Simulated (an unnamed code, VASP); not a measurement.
**MnO in VASP and in the unnamed code**

The input INCAR:

```
SYSTEM = MnO
  PREC = Accurate
  ENCUT = 600
  EDIFF = 1E-6
  ISMEAR = 0
  SIGMA = 0.1
  LREAL = .FALSE.
  LASPH = .TRUE.
  NELM = 200
  ALGO = Normal
  ISIF = 2
  LWAVE = .FALSE.
  LCHARG = .FALSE.
  ISPIN = 2
  MAGMOM = 4 0
  LORBIT = 11
  LMAXMIX = 4
  GGA = PE
  NBANDS = 22
  GGA_COMPAT = .FALSE.
```

The input KPOINTS:

```
Automatic mesh
0
G
  6 6 6
  0 0 0
```

POSCAR

```
MnO
1.0
    0.0000000000      2.5443376084      2.5443376084
    2.5443376084      0.0000000000      2.5443376084
    2.5443376084      2.5443376084      0.0000000000
Mn O
1 1
Direct
    0.0000000000      0.0000000000      0.0000000000
    0.7500000000      0.7500000000      0.7500000000
```

Input for the unnamed code:

```yaml
crystal:
  lattice:
    - [0.0, 2.5443376084, 2.5443376084]
    - [2.5443376084, 0.0, 2.5443376084]
    - [2.5443376084, 2.5443376084, 0.0]
  atoms:
    - { symbol: Mn, position: [0.0, 0.0, 0.0], spin: 4.0 }
    - { symbol: O, position: [0.75, 0.75, 0.75] }
basis:
  ecutwfc: 420
kpoints:
  mp_grid: { grid: [6, 6, 6] }
hamiltonian:
  xc: pbe
scf:
  occupations: { method: gaussian, width: 0.1 }
  lower_state_search: "off"
output:
  forces: true
  stress: true
  eigenvalues: true
  populations: true
magnetization:
  spin_polarized: true
```

Alike in both runs: task single point; functional PBE; k mesh 6 × 6 × 6; occupations gaussian, width 0.1 eV; collinear spin.

|  | VASP | unnamed code |
| --- | --- | --- |
| version | VASP 6.6.1 | unnamed code |
| potentials or method | VASP PAW PBE potentials, release 64 (Mn_sv, O), cutoff 600 eV | scalar-relativistic, plane waves, PAW |
| valence electrons in the cell | 21 | 21 |

```csv
,VASP,unnamed code,unnamed code less VASP
gap on the k mesh at the Fermi level (eV),none,none,-
pressure (GPa),-14.9,-13.8,+1.06
net moment per atom (μB),2.50,2.50,0.000
size of the moment on the site where the two differ most (μB),4.28,4.15,-0.127
```

Site moments also hang on the region over which each program counts them. A gap of «none» marks a metal or a gap that the smearing closes.
